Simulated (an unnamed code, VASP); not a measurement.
Two plane-wave programs on Ta

```
Ta
1.0
    -1.62780    1.62780    1.62780
     1.62780   -1.62780    1.62780
     1.62780    1.62780   -1.62780
Ta
1
Direct
  0.00000 0.00000 0.00000
```

Alike in both runs: functional LDA; k mesh 16 × 16 × 16; occupations fermi-dirac, width 0.15 eV; no spin polarisation.

The unnamed code relaxed the structure, and its values are those at the end. VASP's run is a single point on that final structure, the one shown.

|  | VASP | unnamed code |
| --- | --- | --- |
| version | VASP 6.6.1 | unnamed code |
| potentials or method | VASP PAW LDA potentials, release 64 (Ta_pv), cutoff 520 eV | scalar-relativistic, plane waves, PAW |
| valence electrons in the cell | 11 | 13 |

|  | VASP | unnamed code | unnamed code less VASP |
| --- | --- | --- | --- |
| gap on the k mesh at the Fermi level (eV) | none | none | - |
| pressure (GPa) | 0.8 | 0.0 | -0.85 |

LDA's correlation is that of Perdew and Zunger in VASP and of Perdew and Wang (1992) in the unnamed code. A gap of «none» marks a metal or a gap that the smearing closes. VASP's potentials hold 11 valence electrons a cell and the unnamed code's 13, so a difference there can come from the potentials and not from the codes.

Neither program's run includes spin-orbit coupling.

How long it took:

- unnamed code: 3.1 s of wall time on 3 threads of an Intel Xeon at 2.3 GHz, started by `dft run input.yaml --threads 3 --pin off --max-ram 6144MiB --backend cpu --events-out ev --progress --plain --runs-dir out`.

Each run was timed once on a shared host, so it is rough. The unnamed code's time covers its whole relaxation, of 4 steps. The unnamed code was a development build. These times show the scale of the cost.
